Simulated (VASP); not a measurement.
# GaGe3 in VASP: further runs, part 2 of 2

VASP 6.6.1. Earlier steps stand in the parts before.

### Step 4. Single point, PBE

This run uses another cell than the first one, of 20.17 Å³/atom.

INCAR

```
SYSTEM = GaGe3
PREC = Accurate ; ENCUT = 500
EDIFF = 1E-6 ; ISMEAR = -1
SIGMA = 0.02 ; LREAL = .False.
LASPH = .True. ; NELM = 120
ALGO = Normal ; ISIF = 2
LWAVE = .False. ; LCHARG = .True.
GGA = PE ; LELF = .True.
LVHAR = .True. ; NBANDS = 36
GGA_COMPAT = .False.
```

KPOINTS

```
Automatic mesh
0
Gamma
  8 8 8
  0 0 0
```

POSCAR

```
GaGe3
1.0
    4.3208298046      0.0000000000      0.0000000000
    0.0000000000      4.3208298046      0.0000000000
    0.0000000000      0.0000000000      4.3208298046
Ge Ga
3 1
Direct
    0.5000000000      0.5000000000      0.0000000000
    0.5000000000      0.0000000000      0.5000000000
    0.0000000000      0.5000000000      0.5000000000
    0.0000000000      0.0000000000      0.0000000000
```

Potentials or basis: VASP PAW PBE potentials, release 64 (Ge_d, Ga_d).

Started as:

```
$ cat potpaw_PBE.64/Ge_d/POTCAR potpaw_PBE.64/Ga_d/POTCAR > POTCAR
$ mpirun -np 1 vasp_std > vasp.out
```

OUTCAR:

```text
SYSTEM = GaGe3
   PREC = Accurate
   ENCUT = 500
   EDIFF = 1E-6
   ISMEAR = -1
   LREAL = .False.
   LASPH = .True.
   NELM = 120
   ISIF = 2
   GGA = PE

 ion  position               nearest neighbor table
   1  0.500  0.500  0.000-
   2  0.500  0.000  0.500-
   3  0.000  0.500  0.500-
   4  0.000  0.000  0.000-

  LATTYP: Found a simple cubic cell.
 ALAT       =     4.3208298046

  Lattice vectors:

 A1 = (   4.3208298046,   0.0000000000,   0.0000000000)
 A2 = (   0.0000000000,   4.3208298046,   0.0000000000)
 A3 = (   0.0000000000,   0.0000000000,   4.3208298046)

Analysis of symmetry for initial positions (statically):
=====================================================================
 Subroutine PRICEL returns:
 Original cell was already a primitive cell.

 Routine SETGRP: Setting up the symmetry group for a
 simple cubic supercell.

 Subroutine GETGRP returns: Found 48 space group operations
 (whereof 48 operations were pure point group operations)
 out of a pool of 48 trial point group operations.

The static configuration has the point symmetry O_h .

Analysis of symmetry for dynamics (positions and initial velocities):
=====================================================================
 Subroutine PRICEL returns:
 Original cell was already a primitive cell.

 Routine SETGRP: Setting up the symmetry group for a
 simple cubic supercell.

 Subroutine GETGRP returns: Found 48 space group operations
 (whereof 48 operations were pure point group operations)
 out of a pool of 48 trial point group operations.

The dynamic configuration has the point symmetry O_h .

 Subroutine INISYM returns: Found 48 space group operations
 (whereof 48 operations are pure point group operations),
 and found     1 'primitive' translations

----------------------------------------------------------------------------------------

                                     Primitive cell

  volume of cell :      80.6680

  direct lattice vectors                    reciprocal lattice vectors
     4.320829805  0.000000000  0.000000000     0.231437026  0.000000000  0.000000000
     0.000000000  4.320829805  0.000000000     0.000000000  0.231437026  0.000000000
     0.000000000  0.000000000  4.320829805     0.000000000  0.000000000  0.231437026

  length of vectors
     4.320829805  4.320829805  4.320829805     0.231437026  0.231437026  0.231437026

  position of ions in fractional coordinates (direct lattice)
     0.500000000  0.500000000  0.000000000
     0.500000000  0.000000000  0.500000000
     0.000000000  0.500000000  0.500000000
     0.000000000  0.000000000  0.000000000

  ion indices of the primitive-cell ions
   primitive index   ion index
                 1           1
                 2           2
                 3           3
                 4           4

----------------------------------------------------------------------------------------

 KPOINTS: Automatic mesh

Automatic generation of k-mesh.
 Grid dimensions read from file:
 generate k-points for:    8    8    8

 Generating k-lattice:

  Cartesian coordinates                     Fractional coordinates (reciprocal lattice)
     0.028929628  0.000000000  0.000000000     0.125000000  0.000000000  0.000000000
     0.000000000  0.028929628  0.000000000     0.000000000  0.125000000  0.000000000
     0.000000000  0.000000000  0.028929628     0.000000000  0.000000000  0.125000000

  Length of vectors
     0.028929628  0.028929628  0.028929628

  Shift w.r.t. Gamma in fractional coordinates (k-lattice)
     0.000000000  0.000000000  0.000000000

 Subroutine IBZKPT returns following result:
 ===========================================

 Found     35 irreducible k-points:

 Following reciprocal coordinates:
            Coordinates               Weight
  0.000000  0.000000  0.000000      1.000000
  0.125000  0.000000  0.000000      6.000000
  0.250000  0.000000  0.000000      6.000000
  0.375000  0.000000  0.000000      6.000000
  0.500000  0.000000  0.000000      3.000000
  0.125000  0.125000  0.000000     12.000000
[... 16 lines left out ...]
  0.375000  0.375000  0.125000     24.000000
  0.500000  0.375000  0.125000     24.000000
 [... further k-points ...]
   k-points           NKPTS =     35   k-points in BZ     NKDIM =     35   number of bands    NBANDS=     36
   number of dos      NEDOS =    301   number of ions     NIONS =      4
   total plane-waves  NPLWV =  32768
   dimension x,y,z NGX =    32 NGY =   32 NGZ =   32
   dimension x,y,z NGXF=    64 NGYF=   64 NGZF=   64
   ions per type =               3   1
   NGX,Y,Z   is equivalent  to a cutoff of  12.31, 12.31, 12.31 a.u.
   NGXF,Y,Z  is equivalent  to a cutoff of  24.62, 24.62, 24.62 a.u.
 SYSTEM =  GaGe3
   PREC   = accura    normal or accurate (medium, high low for compatibility)
   ISTART =      0    job   : 0-new  1-cont  2-samecut
   ICHARG =      2    charge: 1-file 2-atom 10-const
   ISPIN  =      1    spin polarized calculation?
   LNONCOLLINEAR =      F non collinear calculations
   LSORBIT =      F    spin-orbit coupling
   LASPH  =      T    aspherical Exc in radial PAW
   ENCUT  =  500.0 eV  36.75 Ry    6.06 a.u.   7.88  7.88  7.88*2*pi/ulx,y,z
   NELM   =    120;   NELMIN=  2; NELMDL= -5     # of ELM steps
   EDIFF  = 0.1E-05   stopping-criterion for ELM
   LREAL  =      F    real-space projection
[... 7 lines left out ...]
   TEBEG  =    0.0;   TEEND  =   0.0 temperature during run
   PSTRESS=    0.0 pullay stress
   NELECT =      55.0000    total number of electrons
   NUPDOWN=      -1.0000    fix difference up-down
   EMIN   =  10.00;   EMAX   =-10.00  energy-range for DOS
   EFERMI =   0.00;   METHOD = LEGACY
   ISMEAR =    -1;   SIGMA  =   0.02  broadening in eV -4-tet -1-fermi 0-gaus
   EFERMI_NEDOS =   21; number of points for ismear=-14 and -15
   IALGO  =     38    algorithm
   IMIX   =      4    mixing-type and parameters
     AMIX     =   0.40;   BMIX     =  1.00
     AMIX_MAG =   1.60;   BMIX_MAG =  1.00
  volume/ion in A,a.u.               =      20.17       136.09
  Fermi-wavevector in a.u.,A,eV,Ry     =   1.440883  2.722873 28.247632  2.076142
  Thomas-Fermi vector in A             =   2.559577
   LORBIT       =      0    0 simple, 1 ext, 2 COOP (PROOUT), +10 PAW based schemes
   GGA     = PE    functional components
   LHFCALC =     F    Hartree Fock is set to
   AEXX    =    0.0000 exact exchange contribution
   IVDW    =     0    specifies the selected vdW correction
   LEPSILON=     F    determine dielectric tensor
   LRPA    =     F    only Hartree local field effects (RPA)
 non-spin polarized calculation
  energy-cutoff  :      500.00
  volume of cell :       80.67
 maximum number of plane-waves:      2103
 NGX is ok and might be reduce to    32

 number of electron      54.9999909 magnetization

 Free energy of the ion-electron system (eV)
  ---------------------------------------------------
  ext. energy  EPLUGINS =         0.00000000
  ---------------------------------------------------
  free energy    TOTEN  =       -15.39339284 eV

  energy without entropy =      -15.39045618  energy(sigma->0) =      -15.39192451

 E-fermi :   5.7626     XC(G=0): -10.8997

 val. band max:        5.7283432870   @ k =   0.5000   0.3750   0.1250
 cond. band min:       5.7877855956   @ k =   0.2500   0.2500   0.0000
 fundamental gap:      0.0594423086
 Fermi energy:         5.7625607321

 k-point     1 :       0.0000    0.0000    0.0000
  band No.  band energies     occupation
      1     -18.9339      2.00000
      2     -18.9339      2.00000
      3     -18.9339      2.00000
      4     -18.9231      2.00000
      5     -18.8969      2.00000
      6     -18.8969      2.00000
[... 28 lines left out ...]
     35      12.3763      0.00000
     36      12.7251      0.00000

 k-point     2 :       0.1250    0.0000    0.0000
  band No.  band energies     occupation
      1     -18.9333      2.00000
      2     -18.9298      2.00000
      3     -18.9298      2.00000
      4     -18.9204      2.00000
      5     -18.8965      2.00000
      6     -18.8945      2.00000
[... 850 lines left out ...]
 k-point    24 :       0.5000    0.3750    0.1250
  band No.  band energies     occupation
      1     -18.9037      2.00000
      2     -18.9027      2.00000
      3     -18.9021      2.00000
      4     -18.8928      2.00000
      5     -18.8849      2.00000
      6     -18.8838      2.00000
[... 28 lines left out ...]
     35      12.7978      0.00000
     36      12.8806      0.00000

 [... further k-points ...]

------------------------ aborting loop because EDIFF is reached ----------------------------------------

  FORCE on cell =-STRESS in cart. coord.  units (eV):
  Direction    XX          YY          ZZ          XY          YZ          ZX
  --------------------------------------------------------------------------------------
  -------------------------------------------------------------------------------------
  Total       -1.1015869     -1.1015869     -1.1015869     -0.0000000     -0.0000000      0.0000000
  in kB      -21.8790202    -21.8790202    -21.8790202     -0.0000000     -0.0000000      0.0000000
  external PRESSURE =     -21.8790202 kB  Pullay stress =       0.0000000 kB

 VOLUME and BASIS-vectors are now :
 -----------------------------------------------------------------------------
  energy-cutoff  :      500.00
  volume of cell :       80.67
      direct lattice vectors                 reciprocal lattice vectors
     4.320829805  0.000000000  0.000000000     0.231437026  0.000000000  0.000000000
     0.000000000  4.320829805  0.000000000     0.000000000  0.231437026  0.000000000
     0.000000000  0.000000000  4.320829805     0.000000000  0.000000000  0.231437026

 POSITION                                       TOTAL-FORCE (eV/Angst)
 -----------------------------------------------------------------------------------
      2.16041      2.16041      0.00000         0.000000      0.000000      0.000000
      2.16041      0.00000      2.16041         0.000000      0.000000      0.000000
      0.00000      2.16041      2.16041         0.000000      0.000000      0.000000
      0.00000      0.00000      0.00000         0.000000      0.000000      0.000000
 -----------------------------------------------------------------------------------
    total drift:                                0.000000     -0.000000     -0.000000

  FREE ENERGIE OF THE ION-ELECTRON SYSTEM (eV)
  ---------------------------------------------------
  free  energy   TOTEN  =       -15.3933928422 eV

  energy  without entropy=      -15.3904561803  energy(sigma->0) =      -15.39192451
```

OSZICAR:

```text
N       E                     dE             d eps       ncg     rms          rms(c)
DAV:   1     0.433686708970E+03    0.43369E+03   -0.26299E+04  2996   0.392E+03
DAV:   2     0.669021244613E+02   -0.36678E+03   -0.35692E+03  2520   0.755E+02
DAV:   3    -0.111636344056E+02   -0.78066E+02   -0.76990E+02  2860   0.201E+02
DAV:   4    -0.153614413090E+02   -0.41978E+01   -0.41691E+01  2900   0.525E+01
DAV:   5    -0.154525491367E+02   -0.91108E-01   -0.91077E-01  2848   0.885E+00    0.189E+00
DAV:   6    -0.154084700790E+02    0.44079E-01   -0.95706E-02  3092   0.330E+00    0.101E+00
DAV:   7    -0.153941986422E+02    0.14271E-01   -0.27103E-02  3304   0.149E+00    0.185E-01
DAV:   8    -0.153933646179E+02    0.83402E-03   -0.32108E-03  2708   0.612E-01    0.457E-02
DAV:   9    -0.153933860243E+02   -0.21406E-04   -0.19505E-04  3344   0.146E-01    0.240E-02
DAV:  10    -0.153933941016E+02   -0.80773E-05   -0.13963E-05  2684   0.368E-02    0.332E-03
DAV:  11    -0.153933930346E+02    0.10670E-05   -0.39278E-06  2504   0.260E-02    0.134E-03
DAV:  12    -0.153933928422E+02    0.19245E-06   -0.26588E-07  1456   0.356E-03
   1 F= -.15393393E+02 E0= -.15391925E+02  d E =-.293666E-02
```

It used 48 s of CPU time on 1 thread of Intel Xeon 8481C, with other jobs on the host.

Results:

| Item | Value |
| --- | --- |
| Free energy | -15.3934 eV |
| Pressure | -2.2 GPa |
| Band gap on the k mesh | zero (an odd number of electrons rules out a gap without spin polarisation) |

Caveat: an odd number of electrons without spin polarisation forces a metal; a magnetic or distorted state may lie lower.

### Step 5. Single point, PBE

This run uses another cell than the first one, of 19.58 Å³/atom.

INCAR

```
  ALGO = Normal
  EDIFF = 1E-6
  ENCUT = 500
  GGA = PE
  GGA_COMPAT = False
  ISIF = 2
  ISMEAR = -1
  LASPH = True
  LCHARG = False
  LREAL = False
  LWAVE = False
  NBANDS = 36
  NELM = 120
  PREC = Accurate
  SIGMA = 0.02
```

KPOINTS

```
k-points
0
Gamma
  8 8 8
```

POSCAR

```
GaGe3
1.0
    4.2784660000      0.0000000000      0.0000000000
    0.0000000000      4.2784660000      0.0000000000
    0.0000000000      0.0000000000      4.2784660000
Ge Ga
3 1
Direct
    0.5000000000      0.5000000000      0.0233728631
    0.5000000000      0.0000000000      0.5000000000
    0.0000000000      0.5000000000      0.5000000000
    0.0000000000      0.0000000000      0.0000000000
```

Started as:

```
$ cat potpaw_PBE.64/Ge_d/POTCAR potpaw_PBE.64/Ga_d/POTCAR > POTCAR
$ mpirun -np 1 vasp_std > vasp.out
```

Run time: 2 min. Hardware: 1 thread of Intel Xeon 8481C, shared host; peak memory 0.29 GiB.

It converged, with:

```
Free energy            : -15.4108 eV
Pressure               : -0.6 GPa
Largest force          : 0.108 eV/Å
Band gap on the k mesh : zero (an odd number of electrons rules out a gap without spin polarisation)
```

Forces on the atoms (eV/Å):
```
Ge   0.000  0.000 -0.043
Ge   0.000  0.000  0.076
Ge   0.000  0.000  0.076
Ga   0.000  0.000 -0.108
```

Stress tensor (GPa, compression positive):
```
-0.54  0.00  0.00
 0.00 -0.54  0.00
 0.00  0.00 -0.74
```

Levels at points of the mesh, in eV from the Fermi level:
| k point | band 26 | band 27 | band 28 | band 29 | band 30 | band 31 |
| --- | --- | --- | --- | --- | --- | --- |
| (0.00, 0.00, 0.00) | -3.72 | -3.24 | 2.66 | 2.67 | 2.67 | 3.59 |
| (0.50, 0.00, 0.00) | -1.84 | -1.29 | -1.26 | 0.06 | 0.28 | 4.44 |
| (0.00, 0.00, 0.50) | -1.92 | -1.19 | -1.19 | 0.03 | 0.29 | 4.38 |
| (0.50, 0.50, 0.00) | -0.15 | -0.15 | 0.21 | 0.35 | 0.35 | 0.71 |
| (0.00, 0.50, 0.50) | -0.13 | -0.10 | -0.07 | 0.30 | 0.54 | 0.72 |
| (0.50, 0.50, 0.50) | -4.83 | -4.81 | -4.81 | 6.67 | 6.71 | 6.73 |

Caveat: an odd number of electrons without spin polarisation forces a metal; a magnetic or distorted state may lie lower.

### Step 6. The runs side by side

```csv
cell,gap on the mesh (eV),pressure (GPa)
"a = 4.235 Å, 4 atoms, atomic positions A",none,1.2
"a = 4.278 Å, 4 atoms, atomic positions A",none,-0.6
"a = 4.321 Å, 4 atoms, atomic positions A",none,-2.2
"a = 4.278 Å, 4 atoms, atomic positions B",none,-0.6
```

Alike in all rows: task single point; level PBE; potentials or basis VASP PAW PBE potentials, release 64 (Ge_d, Ga_d); no spin polarisation; k mesh 8 × 8 × 8; cutoff (eV) 500; smearing fermi-dirac 0.02 eV.

Caveats: an odd number of electrons without spin polarisation forces a metal; a magnetic or distorted state may lie lower.

Total energies depend on the potentials used, so only differences within one code and one set of settings carry meaning.

The gap in the log of VASP goes by the Fermi energy; the results here count the filled bands.